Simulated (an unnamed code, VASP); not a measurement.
## Two plane-wave programs on Cd3Cl2

File INCAR:

```
SYSTEM = Cd3Cl2
  PREC = Accurate
  ENCUT = 520
  EDIFF = 1E-7
  ISMEAR = 0
  SIGMA = 0.1
  LREAL = .FALSE.
  LASPH = .TRUE.
  NELM = 80
  ALGO = Normal
  ISIF = 2
  LWAVE = .FALSE.
  LCHARG = .FALSE.
  GGA = PE
  NBANDS = 61
```

File KPOINTS:

```
Automatic mesh
0
G
  3 3 3
  0 0 0
```

Contents of POSCAR:

```
Cd3Cl2
1.0
    3.4154030139      1.9718838494      6.2165463784
   -3.4154030139      1.9718838494      6.2165463784
    0.0000000000     -3.9437676990      6.2165463784
Cd Cl
6 4
Direct
    0.0562500000      0.4437500000      0.7500000000
    0.7500000000      0.0562500000      0.4437500000
    0.4437500000      0.7500000000      0.0562500000
    0.9437500000      0.5562500000      0.2500000000
    0.2500000000      0.9437500000      0.5562500000
    0.5562500000      0.2500000000      0.9437500000
    0.8521800000      0.8521800000      0.8521800000
    0.6478200000      0.6478200000      0.6478200000
    0.1478200000      0.1478200000      0.1478200000
    0.3521800000      0.3521800000      0.3521800000
```

Input for the unnamed code:

```yaml
crystal:
  lattice:
    - [3.4154030139, 1.9718838494, 6.2165463784]
    - [-3.4154030139, 1.9718838494, 6.2165463784]
    - [0.0, -3.943767699, 6.2165463784]
  atoms:
    - { symbol: Cd, position: [0.05625, 0.44375, 0.75] }
    - { symbol: Cd, position: [0.75, 0.05625, 0.44375] }
    - { symbol: Cd, position: [0.44375, 0.75, 0.05625] }
    - { symbol: Cd, position: [0.94375, 0.55625, 0.25] }
    - { symbol: Cd, position: [0.25, 0.94375, 0.55625] }
    - { symbol: Cd, position: [0.55625, 0.25, 0.94375] }
    - { symbol: Cl, position: [0.85218, 0.85218, 0.85218] }
    - { symbol: Cl, position: [0.64782, 0.64782, 0.64782] }
    - { symbol: Cl, position: [0.14782, 0.14782, 0.14782] }
    - { symbol: Cl, position: [0.35218, 0.35218, 0.35218] }
basis:
  ecutwfc: 420
kpoints:
  mp_grid: { grid: [3, 3, 3] }
hamiltonian:
  xc: pbe
scf:
  occupations: { method: gaussian, width: 0.1 }
  lower_state_search: "off"
output:
  forces: true
  stress: true
  eigenvalues: true
```

Alike in both runs: task single point; functional PBE; k mesh 3 × 3 × 3; occupations gaussian, width 0.1 eV; no spin polarisation.

|  | VASP | unnamed code |
| --- | --- | --- |
| version | VASP 6.6.1 | unnamed code |
| potentials or method | VASP PAW PBE potentials, release 64 (Cd, Cl) | scalar-relativistic, plane waves, PAW |
| plane-wave cutoff (eV) | 520 | 420 |
| valence electrons in the cell | 100 | 148 |

```csv
,VASP,unnamed code,unnamed code less VASP
gap on the k mesh at the Fermi level (eV),none,none,-
pressure (GPa),9.5,9.2,-0.27
"traceless stress, the component that is largest in VASP (GPa)",-1.94,-1.92,+0.028
rms of the force components (eV/Å),0.051,0.050,-0.0004
```

Atom by atom the forces differ by 0.003 eV/Å (rms over components). A gap of «none» marks a metal or a gap that the smearing closes. VASP's potentials hold 100 valence electrons a cell and the unnamed code's 148, so a difference there can come from the potentials and not from the codes.

The k mesh is coarse, so the values compare programs but aren't converged.

Time and hardware:

- unnamed code: 7.1 s of wall time on 1 thread of an Arm Neoverse V2, started by `dft run input.yaml --threads 1 --pin off --max-ram 2560MiB --backend cpu --events-out ev --progress --plain --runs-dir out`.

Each run was timed once on a host shared with other jobs, which can slow it. A run may also have computed things that aren't shown. The unnamed code was a development build.
